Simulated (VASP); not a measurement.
Write the native input for VASP 6.6.1 that does the following.

```
Task                   : single point
Functional             : PBE
Potentials or basis    : VASP PAW PBE potentials, release 64 (Al, Cu_sv_GW, C, N)
Cutoff                 : 820 eV
k mesh                 : 4 × 4 × 4
Occupations            : gaussian, width 0.02 eV
Spin                   : no spin polarisation
Dipole correction      : no
Further INCAR settings : ALGO = Normal; EDIFF = 1e-06; NBANDS = 40
```

The structure of AlCuC4N4 lies in POSCAR:

```
AlCuC4N4
1.0
    5.7042374320      0.0000000000      0.0000000000
    0.0000000000      5.7042374320      0.0000000000
    0.0000000000      0.0000000000      5.7042374320
Al Cu C N
1 1 4 4
Direct
    0.5000000000      0.5000000000      0.5000000000
    0.0000000000      0.0000000000      0.0000000000
    0.1945135037      0.1945135037      0.1945135037
    0.1945135037      0.8054864963      0.8054864963
    0.8054864963      0.1945135037      0.8054864963
    0.8054864963      0.8054864963      0.1945135037
    0.3133752770      0.3133752770      0.3133752770
    0.3133752770      0.6866247230      0.6866247230
    0.6866247230      0.3133752770      0.6866247230
    0.6866247230      0.6866247230      0.3133752770
```

One way to write it, as run:

INCAR

```
SYSTEM = AlCuC4N4
PREC     = Accurate       ! precision mode
ENCUT    = 820            ! plane-wave cutoff, eV
EDIFF    = 1E-6           ! SCF threshold, eV
ISMEAR   = 0              ! smearing method
SIGMA    = 0.02           ! smearing width, eV
LREAL    = .False.        ! projectors in reciprocal space
LASPH    = .True.         ! aspherical terms in the spheres
NELM     = 120            ! most SCF steps
ALGO     = Normal         ! electronic algorithm
ISIF     = 2              ! what is computed and relaxed
LWAVE    = .False.        ! write WAVECAR
LCHARG   = .True.         ! write CHGCAR
GGA      = PE             ! functional
LELF     = .True.         ! ELF
LVHAR    = .True.       
NBANDS   = 40             ! bands
GGA_COMPAT= .False.
```

KPOINTS

```
Automatic mesh
0
Gamma
  4 4 4
  0 0 0
```

Potentials or basis: VASP PAW PBE potentials, release 64 (Al, Cu_sv_GW, C, N).

Launch:

```bash
$ cat potpaw_PBE.64/Al/POTCAR potpaw_PBE.64/Cu_sv_GW/POTCAR potpaw_PBE.64/C/POTCAR potpaw_PBE.64/N/POTCAR > POTCAR
$ mpirun -np 1 vasp_std > vasp.out
```

Results of the run:

```json
{
 "Pressure": "0.1 GPa",
 "Largest force": "0.375 eV/Å",
 "Band gap on the k mesh": "3.96 eV (least direct gap 4.07 eV)"
}
```

Wall time 4.2 min on 1 thread of AMD EPYC 7R13 Processor (Zen 3) (shared host), peak memory 0.47 GiB.
